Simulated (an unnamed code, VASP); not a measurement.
**One calculation of K2Fe, two programs**

```
K Fe
1.0
    -2.01649    2.01649    8.08075
     2.01649   -2.01649    8.08075
     2.01649    2.01649   -8.08075
K Fe
2 1
Cartesian
  0.0000 0.0000 10.1978
  0.0000 0.0000 5.9637
  0.0000 0.0000 0.0000
```

Alike in both runs: functional PBE; k mesh 6 × 6 × 6; occupations gaussian, width 0.1 eV; collinear spin.

The unnamed code relaxed the structure, and its values are those at the end. VASP's run is a single point on that final structure, the one shown.

|  | VASP | unnamed code |
| --- | --- | --- |
| version | VASP 6.6.1 | unnamed code |
| potentials or method | VASP PAW PBE potentials, release 64 (K_sv, Fe) | scalar-relativistic, plane waves, PAW |
| plane-wave cutoff (eV) | 520 | 420 |
| valence electrons in the cell | 26 | 34 |

The unnamed code gave:

- gap on the k mesh at the Fermi level (eV): none
- pressure (GPa): 0.1
- net moment per atom (μB): 1.08
- size of the moment on the site where the two differ most (μB): 3.33

**Question.** Estimate VASP's values.

**Answer.** gap on the k mesh at the Fermi level (eV): none; pressure (GPa): 0.1; net moment per atom (μB): 1.07; size of the moment on the site where the two differ most (μB): 3.18.

Site moments also hang on the region over which each program counts them. A gap of «none» marks a metal or a gap that the smearing closes. The functional is the same, so the differences come from potentials, cutoffs and numerics. VASP's potentials hold 26 valence electrons a cell and the unnamed code's 34, so a difference there can come from the potentials and not from the codes.

The k mesh is coarse, so the values compare programs but aren't converged.

Time and hardware:

|  | unnamed code | VASP |
| --- | --- | --- |
| wall time | 175 s | not given |
| run on | 1 thread | 1 core |
| processor | Arm Neoverse V2 | Intel Xeon Platinum 8259CL (Skylake/Cascade Lake) |
| launch command | `dft run input.yaml --threads 1 --pin off --max-ram 2560MiB --backend cpu --events-out ev --progress --plain --runs-dir out` | `mpirun -np 1 vasp_std > vasp.out` |

Each run was timed once on a host shared with other jobs, which can slow it. The unnamed code's time covers its whole relaxation, of 20 steps. The unnamed code was a development build. These times show the scale of the cost.
